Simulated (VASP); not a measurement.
# LiSe3 (P-6m2) in VASP: a series of runs

LiSe3 is run at these levels: PBE; tasks: relaxation of cell and atoms.

All numbers are computed with VASP 6.6.1; they aren't measurements. Logs are shortened: lines on timing, memory, paths and dates and some standing lists are left out, and cuts for length are marked.

## Step 1: The cell of the first run

The structure is hexagonal, space group P-6m2 (No. 187). The conventional cell has a = 3.758 Å, b = 3.758 Å, c = 7.781 Å, α = 90.00°, β = 90.00°, γ = 120.00°. Within 3.4 Å of Li (site symmetry -6m2) lie 6 Se at 2.59 Å. Se (site symmetry 3m) has 2 Se at 2.48 to 2.82 Å and 3 Li at 2.59 Å within 3.3 Å. Se (site symmetry -6m2) has 2 Se at 2.48 Å within 3.3 Å.

The cell was generated, and may not be a known phase.

## Step 2: Relaxation of cell and atoms, PBE

Input file INCAR:

```
ALGO = Normal ; EDIFF = 1E-6
EDIFFG = -0.01 ; ENCUT = 600
GGA = PE ; IBRION = 2
ISIF = 3 ; ISMEAR = 0
LASPH = True ; LCHARG = False
LREAL = False ; LWAVE = False
NELM = 100 ; NSW = 100
PREC = Accurate ; SIGMA = 0.1
```

Input file KPOINTS:

```
k-points
0
Gamma
  12 12 6
```

Input file POSCAR:

```
LiSe3
1.0
    3.7581570601      0.0000000000      0.0000000000
   -1.8790785301      3.2546594855      0.0000000000
    0.0000000000      0.0000000000      7.7808241929
Li Se
1 3
Direct
    0.0000000000      0.0000000000      0.5000000000
    0.6666666667      0.3333333333      0.6814903996
    0.6666666667      0.3333333333      0.3185096004
    0.6666666667      0.3333333333      0.0000000000
```

Potentials or basis: VASP PAW PBE potentials, release 64 (Li_sv, Se).

Launch:

```sh
$ cat potpaw_PBE.64/Li_sv/POTCAR potpaw_PBE.64/Se/POTCAR > POTCAR
$ mpirun -np 1 vasp_std > vasp.out
```

OUTCAR:

```text
EDIFF = 1E-6
   EDIFFG = -0.01
   ENCUT = 600
   GGA = PE
   IBRION = 2
   ISIF = 3
   ISMEAR = 0
   LASPH = True
   LREAL = False
   NELM = 100
   NSW = 100
   PREC = Accurate

 ion  position               nearest neighbor table
   1  0.000  0.000  0.500-   2 2.59   3 2.59   2 2.59   3 2.59   2 2.59   3 2.59
   2  0.667  0.333  0.681-   4 2.48   1 2.59   1 2.59   1 2.59
   3  0.667  0.333  0.319-   4 2.48   1 2.59   1 2.59   1 2.59
   4  0.667  0.333  0.000-   2 2.48   3 2.48

  LATTYP: Found a hexagonal cell.
 ALAT       =     3.7581570601
 C/A-ratio  =     2.0703829213

  Lattice vectors:

 A1 = (   3.7581570601,   0.0000000000,   0.0000000000)
 A2 = (  -1.8790785301,   3.2546594855,   0.0000000000)
 A3 = (   0.0000000000,   0.0000000000,   7.7808241929)

Analysis of symmetry for initial positions (statically):
=====================================================================
 Subroutine PRICEL returns:
 Original cell was already a primitive cell.

 Routine SETGRP: Setting up the symmetry group for a
 hexagonal supercell.

 Subroutine GETGRP returns: Found 12 space group operations
 (whereof 12 operations were pure point group operations)
 out of a pool of 24 trial point group operations.

The static configuration has the point symmetry D_3h.

Analysis of symmetry for dynamics (positions and initial velocities):
=====================================================================
 Subroutine PRICEL returns:
 Original cell was already a primitive cell.

 Routine SETGRP: Setting up the symmetry group for a
 hexagonal supercell.

 Subroutine GETGRP returns: Found 12 space group operations
 (whereof 12 operations were pure point group operations)
 out of a pool of 24 trial point group operations.

The dynamic configuration has the point symmetry D_3h.

 Subroutine INISYM returns: Found 12 space group operations
 (whereof 12 operations are pure point group operations),
 and found     1 'primitive' translations

----------------------------------------------------------------------------------------

                                     Primitive cell

  volume of cell :      95.1713

  direct lattice vectors                    reciprocal lattice vectors
     3.758157060  0.000000000  0.000000000     0.266087868  0.153625902  0.000000000
    -1.879078530  3.254659485  0.000000000     0.000000000  0.307251805  0.000000000
     0.000000000  0.000000000  7.780824193     0.000000000  0.000000000  0.128521089

  length of vectors
     3.758157060  3.758157060  7.780824193     0.307251805  0.307251805  0.128521089

  position of ions in fractional coordinates (direct lattice)
     0.000000000  0.000000000  0.500000000
[... 107 lines left out ...]
   GGA     = PE    functional components
   LHFCALC =     F    Hartree Fock is set to
   AEXX    =    0.0000 exact exchange contribution
   IVDW    =     0    specifies the selected vdW correction
   LEPSILON=     F    determine dielectric tensor
   LRPA    =     F    only Hartree local field effects (RPA)
 conjugate gradient relaxation of ions
 non-spin polarized calculation
 Gauss-broadening in eV      SIGMA  =   0.10
  energy-cutoff  :      600.00
  volume of cell :       95.17
 maximum number of plane-waves:      3205
   NGX = 15   NGY = 15   NGZ = 31

--------------------------------------- Ionic step        1  -------------------------------------------

 number of electron      21.0000001 magnetization

 Free energy of the ion-electron system (eV)
  ---------------------------------------------------
  ext. energy  EPLUGINS =         0.00000000
  ---------------------------------------------------
  free energy    TOTEN  =       -13.03402847 eV

  energy without entropy =      -13.02279936  energy(sigma->0) =      -13.02841391

------------------------ aborting loop because EDIFF is reached ----------------------------------------

  FORCE on cell =-STRESS in cart. coord.  units (eV):
  Direction    XX          YY          ZZ          XY          YZ          ZX
  --------------------------------------------------------------------------------------
  -------------------------------------------------------------------------------------
  Total        0.5698282      0.5698282     -3.0274740     -0.0000000      0.0000000      0.0000000
  in kB        9.5928675      9.5928675    -50.9665122     -0.0000000      0.0000000      0.0000000
  external PRESSURE =     -10.5935924 kB  Pullay stress =       0.0000000 kB
[... 291 lines left out ...]
--------------------------------------- Ionic step        9  -------------------------------------------

 number of electron      21.0000013 magnetization

 Free energy of the ion-electron system (eV)
  ---------------------------------------------------
  ext. energy  EPLUGINS =         0.00000000
  ---------------------------------------------------
  free energy    TOTEN  =       -13.16275667 eV

  energy without entropy =      -13.15430795  energy(sigma->0) =      -13.15853231

 E-fermi :   1.5254     XC(G=0):  -8.4159

 val. band max:        1.5171752540   @ k =   0.3333  -0.0000   0.0000
 cond. band min:       1.5283146394   @ k =   0.3333   0.3333   0.5000
 fundamental gap:      0.0111393855
 Fermi energy:         1.5254143847

 k-point     1 :       0.0000    0.0000    0.0000
  band No.  band energies     occupation
      1     -43.8283      2.00000
      2     -12.9589      2.00000
      3     -10.7540      2.00000
      4     -10.3589      2.00000
      5      -1.8499      2.00000
      6      -1.3819      2.00000
      7      -0.2458      2.00000
      8      -0.2458      2.00000
      9       1.6916      0.01880
     10       1.6916      0.01880
     11       1.9630      0.00000
     12       1.9630      0.00000
     13       5.3553      0.00000
     14       7.2344      0.00000
[... 377 lines left out ...]
      1     -43.8276      2.00000
      2     -12.6409      2.00000
      3     -11.0208      2.00000
      4      -9.5105      2.00000
      5      -2.8715      2.00000
      6      -2.1722      2.00000
      7      -0.7046      2.00000
      8      -0.7005      2.00000
      9       0.3147      2.00000
     10       0.6142      2.00000
     11       0.8068      2.00000
     12       1.9801      0.00000
     13       6.3935      0.00000
     14       7.6888      0.00000

 [... further k-points ...]

------------------------ aborting loop because EDIFF is reached ----------------------------------------

  FORCE on cell =-STRESS in cart. coord.  units (eV):
  Direction    XX          YY          ZZ          XY          YZ          ZX
  --------------------------------------------------------------------------------------
  -------------------------------------------------------------------------------------
  Total       -0.0004952     -0.0004952     -0.0399271      0.0000000     -0.0000000      0.0000000
  in kB       -0.0078072     -0.0078072     -0.6294392      0.0000000     -0.0000000      0.0000000
  external PRESSURE =      -0.2150179 kB  Pullay stress =       0.0000000 kB
[... 19 lines left out ...]
  FREE ENERGIE OF THE ION-ELECTRON SYSTEM (eV)
  ---------------------------------------------------
  free  energy   TOTEN  =       -13.1627566650 eV

  energy  without entropy=      -13.1543079481  energy(sigma->0) =      -13.15853231

 reached required accuracy - stopping structural energy minimisation
```

CONTCAR:

```text
LiSe3
   1.00000000000000
     3.9631364086769594   -0.0000000000032751   -0.0000000000000000
    -1.9815682043940430    3.4321768086274518   -0.0000000000000000
     0.0000000000000000    0.0000000000000000    7.4716480121936497
  Li              Se
     1     3
Direct
     0.0000000000000000    0.0000000000000000    0.5000000000000000
     0.6666666667000030    0.3333333332999970    0.6742324646963331
     0.6666666667000030    0.3333333332999970    0.3257675353036668
     0.6666666667000030    0.3333333332999970    0.0000000000000000

  0.00000000E+00  0.00000000E+00  0.00000000E+00
  0.00000000E+00  0.00000000E+00  0.00000000E+00
  0.00000000E+00  0.00000000E+00  0.00000000E+00
  0.00000000E+00  0.00000000E+00  0.00000000E+00
```

Run time: 4.4 min. Hardware: 1 thread of Intel Xeon 6975P-C (Granite Rapids), shared host; peak memory 0.31 GiB.

Results:

* Free energy: -13.1628 eV
* Relaxed volume: 25.41 Å³/atom
* Relaxed cell: a = 3.963 Å, b = 3.963 Å, c = 7.472 Å, α = 90.00°, β = 90.00°, γ = 120.00°
* Space group after relaxing (to 0.1 Å): P-6m2 (No. 187)
* Energy gained by relaxing: 32.2 meV/atom
* Ionic steps: 9
* Pressure after relaxing: 0.0 GPa
* Band gap on the k mesh: zero (an odd number of electrons rules out a gap without spin polarisation)

Forces in eV/Å, atoms in the order of the input:
```
Li   0.000  0.000  0.000
Se   0.000  0.000 -0.003
Se   0.000  0.000  0.003
Se   0.000  0.000  0.000
```

The path:
```tsv
step	energy change (eV)	largest force (eV/Å)	pressure (GPa)	volume (Å³)
1	0.0000	0.0273	-1.06	95.17
2	-0.0579	0.4852	1.69	92.96
3	-0.0587	0.4346	1.34	93.19
4	-0.0940	0.3359	1.40	95.03
5	-0.1085	0.1663	1.65	96.92
6	-0.1258	0.1158	-0.15	100.60
7	-0.1266	0.0731	0.13	99.96
8	-0.1277	0.0510	0.08	100.45
9	-0.1287	0.0026	-0.02	101.63
```

Final structure:
```
Li Se
1.0
     3.96314    0.00000    0.00000
    -1.98157    3.43218    0.00000
     0.00000    0.00000    7.47165
Li Se
1 3
Direct
  0.00000 0.00000 0.50000
  0.66667 0.33333 0.67423
  0.66667 0.33333 0.32577
  0.66667 0.33333 0.00000
```

Levels at points of the mesh, in eV from the Fermi level:
| k point | band 7 | band 8 | band 9 | band 10 | band 11 | band 12 | band 13 | band 14 |
| --- | --- | --- | --- | --- | --- | --- | --- | --- |
| (0.00, 0.00, 0.00) | -1.77 | -1.77 | 0.17 | 0.17 | 0.44 | 0.44 | 3.83 | 5.71 |
| (0.50, 0.00, 0.00) | -2.62 | -2.44 | -2.32 | -1.77 | -0.38 | -0.14 | 4.61 | 6.59 |
| (0.00, 0.00, 0.50) | -1.31 | -1.08 | -1.08 | 1.44 | 1.44 | 1.87 | 2.71 | 4.35 |
| (0.50, 0.00, 0.50) | -3.53 | -2.03 | -1.63 | -0.70 | 0.97 | 2.25 | 3.00 | 4.69 |

Caveat: the cutoff is under 1.25 times the usual one of these potentials, so pressure, stress and relaxed cells hold a basis-set (Pulay) error; an odd number of electrons without spin polarisation forces a metal; a magnetic or distorted state may lie lower.

## Step 3: Relaxation of cell and atoms, PBE

This run uses another cell than the first one, of 25.41 Å³/atom.

Input file INCAR:

```
SYSTEM = LiSe3
PREC = Accurate
ENCUT = 600
EDIFF = 1E-6
ISMEAR = 0
SIGMA = 0.1
LREAL = .False.
LASPH = .True.
NELM = 100
ALGO = Normal
ISIF = 3
LWAVE = .False.
LCHARG = .False.
GGA = PE
IBRION = 2
NSW = 100
EDIFFG = -0.01
```

Input file KPOINTS:

```
Automatic mesh
0
Gamma
  12 12 6
  0 0 0
```

Input file POSCAR:

```
LiSe3
1.0
    3.9644340633      0.0000000000      0.0000000000
   -1.9822170317      3.4333006104      0.0000000000
    0.0000000000      0.0000000000      7.4676524062
Li Se
1 3
Direct
    0.0000000000      0.0000000000      0.5000000000
    0.6666666667      0.3333333333      0.6742158393
    0.6666666667      0.3333333333      0.3257841607
    0.6666666667      0.3333333333      0.0000000000
```

Potentials or basis: VASP PAW PBE potentials, release 64 (Li_sv, Se).

Launch:

```sh
$ cat potpaw_PBE.64/Li_sv/POTCAR potpaw_PBE.64/Se/POTCAR > POTCAR
$ mpirun -np 1 vasp_std > vasp.out
```

It took 68 s on 1 thread of Intel Xeon 6975P-C (Granite Rapids), shared host; peak memory 0.32 GiB.

The run converged. Its results:

```yaml
Free_energy: -13.1638 eV
Relaxed_volume: 25.41 Å³/atom
Relaxed_cell: a = 3.964 Å, b = 3.964 Å, c = 7.470 Å, α = 90.00°, β = 90.00°, γ = 120.00°
Space_group_after_relaxing_to_0.1_Å: P-6m2 (No. 187)
Energy_gained_by_relaxing: 0.0 meV/atom
Ionic_steps: 3
Pressure_after_relaxing: 0.0 GPa
Band_gap_on_the_k_mesh: zero (an odd number of electrons rules out a gap without spin polarisation)
```

Final structure:
```xyz
4
Lattice="3.9641 0.0000 0.0000 -1.9821 3.4331 0.0000 0.0000 0.0000 7.4698" Properties=species:S:1:pos:R:3 pbc="T T T"
Li    0.0000    0.0000    3.7349
Se    1.9821    1.1444    5.0361
Se    1.9821    1.1444    2.4337
Se    1.9821    1.1444    7.4698
```

Levels at points of the mesh, in eV from the Fermi level:
```
           k point  band 6  band 7  band 8  band 9  band 10  band 11  band 12  band 13  band 14
(0.00, 0.00, 0.00)   -2.91   -1.78   -1.78    0.16     0.16     0.44     0.44     3.83     5.71
(0.50, 0.00, 0.00)   -3.03   -2.62   -2.44   -2.32    -1.77    -0.38    -0.14     4.61     6.59
(0.00, 0.00, 0.50)   -1.32   -1.32   -1.09   -1.09     1.44     1.44     1.87     2.71     4.35
(0.50, 0.00, 0.50)   -3.80   -3.53   -2.03   -1.63    -0.69     0.97     2.26     3.01     4.69
```

Caveat: the cutoff is under 1.25 times the usual one of these potentials, so pressure, stress and relaxed cells hold a basis-set (Pulay) error; an odd number of electrons without spin polarisation forces a metal; a magnetic or distorted state may lie lower.
